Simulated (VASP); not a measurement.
TiRh:

```
CELL_PARAMETERS angstrom
2.98800 0.00000 0.00000
0.00000 2.98800 0.00000
0.00000 0.00000 3.35000
ATOMIC_POSITIONS crystal
Ti 0.50000 0.50000 0.50000
Rh 0.00000 0.00000 0.00000
```

* Program: VASP 6.6.1
* Task: relaxation of cell and atoms
* Functional: PBEsol
* Potentials or basis: VASP PAW PBE potentials, release 64 (Ti_sv, Rh_pv)
* Cutoff: 500 eV
* k mesh: 8 × 8 × 7
* Occupations: fermi-dirac, width 0.05 eV
* Spin: no spin polarisation

At the start: pressure -6.8 GPa; volume 14.95 Å³/atom.

Question: Where does the relaxation end?

Answer: Over 6 steps the energy falls by 14.9 meV/atom and the volume is 14.41 Å³/atom (-3.7 %); space group P4/mmm (No. 123, to 0.1 Å) before and after.

The path:
| step | energy change (eV) | largest force (eV/Å) | pressure (GPa) | volume (Å³) |
| --- | --- | --- | --- | --- |
| 1 | 0.0000 | 0.0000 | -6.81 | 29.91 |
| 2 | 0.0394 | 0.0000 | 13.68 | 27.24 |
| 3 | -0.0243 | 0.0000 | 0.08 | 28.85 |
| 4 | -0.0243 | 0.0000 | 0.24 | 28.83 |
| 5 | -0.0271 | 0.0000 | 0.18 | 28.83 |
| 6 | -0.0298 | 0.0000 | 0.11 | 28.82 |

Final structure:
```
Ti Rh
1.0
     2.91492    0.00000    0.00000
     0.00000    2.91492    0.00000
     0.00000    0.00000    3.39156
Ti Rh
1 1
Direct
  0.50000 0.50000 0.50000
  0.00000 0.00000 0.00000
```

Caveat: the PAW data sets were made with another functional, which shifts forces and pressure a little.

Cost: the PBEsol cell relaxation behind this (2 atoms in its input) took 70 s (wall time) on one MPI rank of Intel Xeon 8481C. Command: `mpirun -np 1 vasp_std > vasp.out`. The host was shared with other jobs, which can slow a run.
